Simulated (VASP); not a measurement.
Ta3NbAl16:

```
Al Nb Ta
1.0
    -4.32780    5.04564   -1.48232
    -4.33107   -1.46127    5.11858
     1.33027    5.21131    5.28100
Al Nb Ta
16 1 3
Direct
  0.99777 0.99012 0.94202
  0.50710 0.47561 0.94937
  0.60326 0.10307 0.15045
  0.10271 0.60956 0.15896
  0.68202 0.69464 0.15145
  0.80496 0.31208 0.34409
  0.30712 0.81076 0.35538
  0.39397 0.38245 0.34380
  0.50377 0.00431 0.55393
  0.01125 0.51270 0.56092
  0.89504 0.89609 0.35477
  0.59775 0.58475 0.55122
  0.71654 0.19716 0.73913
  0.29783 0.29625 0.74054
  0.90745 0.41514 0.94941
  0.39946 0.91272 0.95177
  0.77341 0.78706 0.75559
  0.18695 0.20620 0.13634
  0.10030 0.10196 0.53612
  0.22720 0.69377 0.76154
```

```yaml
Program: VASP 6.6.1
Task: relaxation of cell and atoms
Functional: PBE
Potentials_or_basis: VASP PAW PBE potentials, release 64 (Al, Nb_sv, Ta_pv)
Cutoff: 590 eV
k_mesh: 3 × 3 × 3
Occupations: gaussian, width 0.1 eV
Spin: no spin polarisation
```

At the start: pressure 0.1 GPa; volume 16.46 Å³/atom.

How do energy, volume and symmetry change on relaxing?

Over 10 steps the energy falls by 3.9 meV/atom; space group P1 (No. 1, to 0.1 Å) before and after.

Step by step:
| step | energy change (eV) | largest force (eV/Å) | pressure (GPa) | volume (Å³) |
| --- | --- | --- | --- | --- |
| 1 | 0.0000 | 0.2648 | 0.07 | 329.18 |
| 2 | -0.0410 | 0.1657 | -0.08 | 329.52 |
| 3 | -0.0546 | 0.1630 | -0.19 | 329.84 |
| 4 | -0.0642 | 0.1278 | 0.17 | 328.79 |
| 5 | -0.0671 | 0.1044 | 0.51 | 327.85 |
| 6 | -0.0729 | 0.0828 | 0.10 | 329.00 |
| 7 | -0.0738 | 0.1012 | -0.15 | 329.69 |
| 8 | -0.0757 | 0.0644 | -0.08 | 329.48 |
| 9 | -0.0770 | 0.0452 | 0.04 | 329.13 |
| 10 | -0.0778 | 0.0348 | -0.01 | 329.28 |

Final structure:
```
Al Nb Ta
1.0
    -4.26096    5.00583   -1.54537
    -4.29953   -1.53503    5.15140
     1.39367    5.17955    5.29293
Al Nb Ta
16 1 3
Direct
  0.00087 0.98606 0.93943
  0.50398 0.47597 0.95273
  0.60222 0.10522 0.15033
  0.10918 0.60885 0.15433
  0.68349 0.69691 0.15440
  0.80838 0.31169 0.34701
  0.30215 0.80886 0.35275
  0.39269 0.38277 0.34458
  0.50606 0.00856 0.55280
  0.01092 0.51238 0.55833
  0.89009 0.89721 0.35099
  0.59771 0.58869 0.54938
  0.71965 0.19623 0.74184
  0.29425 0.29502 0.74362
  0.90770 0.41515 0.94674
  0.39861 0.91382 0.95413
  0.76828 0.78768 0.75920
  0.18585 0.20425 0.13990
  0.10168 0.09605 0.53996
  0.23213 0.69503 0.75434
```

The PBE cell relaxation behind this (20 atoms in its input) took 16 min (wall time) on 8 MPI ranks of AMD EPYC 7R13 (Zen 3). Launch command: `mpirun -np 8 vasp_std > vasp.out`. The host was shared, so the time is rough.
